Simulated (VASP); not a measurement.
Ga2SnO2:

```
Ga Sn O
1.0
     3.20000    0.00000    0.00000
    -1.60000    2.77128    0.00000
     0.00000    0.00000    8.90000
Ga Sn O
2 1 2
Direct
  0.00000 0.00000 0.00000
  0.66667 0.33333 0.29000
  0.33333 0.66667 0.68000
  0.66667 0.33333 0.89000
  0.33333 0.66667 0.11000
```

| Property | Result |
| --- | --- |
| Program | VASP 6.6.1 |
| Task | relaxation of cell and atoms |
| Functional | PBE |
| Potentials or basis | VASP PAW PBE potentials, release 64 (Ga_d, Sn_d, O) |
| Cutoff | 600 eV |
| k mesh | 4 × 4 × 2 |
| Occupations | gaussian, width 0.15 eV |
| Spin | no spin polarisation |

At the start: pressure 3.2 GPa; volume 15.79 Å³/atom.

Where does the relaxation end?

Over 14 steps the energy falls by 139.7 meV/atom and the volume is 15.52 Å³/atom (-1.7 %); space group P3m1 (No. 156, to 0.1 Å) before and after.

Step by step:
```
step  energy change (eV)  largest force (eV/Å)  pressure (GPa)  volume (Å³)
   1              0.0000                1.5217            3.21        78.93
   2             -0.4634                0.5856           -2.30        82.47
   3             -0.5577                0.3049           -4.92        84.83
   4             -0.6359                0.3901            2.04        79.12
   5             -0.6606                0.2153           -0.52        80.88
   6             -0.6662                0.1499           -0.14        80.32
   7             -0.6668                0.1574            0.07        80.06
   8             -0.6705                0.1722            0.00        79.85
   9             -0.6757                0.2258           -0.14        79.23
  10             -0.6788                0.2102           -0.04        79.02
  11             -0.6861                0.1652            0.24        78.40
  12             -0.6914                0.1530            1.12        77.18
  13             -0.6945                0.1068            0.71        77.30
  14             -0.6985                0.0695           -0.19        77.61
```

Final structure:
```cif
data_structure
_symmetry_space_group_name_H-M 'P 1'
_symmetry_Int_Tables_number 1
_cell_length_a 3.0681
_cell_length_b 3.0681
_cell_length_c 9.5204
_cell_angle_alpha 90.000
_cell_angle_beta 90.000
_cell_angle_gamma 120.000
_cell_volume 77.61
loop_
_atom_site_label
_atom_site_type_symbol
_atom_site_fract_x
_atom_site_fract_y
_atom_site_fract_z
_atom_site_occupancy
Ga1 Ga 0.00000 0.00000 0.99962 1
Ga2 Ga 0.66667 0.33333 0.31219 1
Sn1 Sn 0.33333 0.66667 0.63787 1
O1 O 0.66667 0.33333 0.90059 1
O2 O 0.33333 0.66667 0.11973 1
```

Caveat: the k points lie up to 0.59 Å⁻¹ apart in the final cell, too coarse for converged energies and pressures of a metal; the relaxation stopped at a loose force limit of 0.08 eV/Å, so its end isn't a converged minimum.

Time and hardware: the PBE cell relaxation behind this (5 atoms in its input) took 11 min of wall time on one MPI rank of Intel Xeon 8259CL. Command: `mpirun -np 1 vasp_std > vasp.out`. The host was shared with other jobs.
